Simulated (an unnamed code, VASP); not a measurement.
Two plane-wave programs on C

```
C
1.0
     0.00000    1.78337    1.78337
     1.78337    0.00000    1.78337
     1.78337    1.78337    0.00000
C
2
Cartesian
  1.7834 1.7834 1.7834
  2.6751 2.6751 2.6751
```

Alike in both runs: task single point; functional PBE-based screened hybrid with a share of 0.35 of exact exchange and HFSCREEN = 0.20786987370883472; k mesh 6 × 6 × 6; no spin polarisation.

|  | VASP | unnamed code |
| --- | --- | --- |
| version | VASP 6.6.1 | unnamed code |
| potentials or method | VASP PAW PBE potentials, release 64 (C), cutoff 520 eV | plane waves, PAW |
| occupations | gaussian, width 0.01 eV | fixed |
| valence electrons in the cell | 8 | 8 |

The unnamed code gave:

```
gap on the k mesh at the Fermi level (eV) : 5.81
```

What did VASP give for the same quantities?

gap on the k mesh at the Fermi level (eV): 5.80.

VASP's potentials were made for PBE, not for PBE-based screened hybrid.

The k mesh is coarse, so the values compare programs but aren't converged.
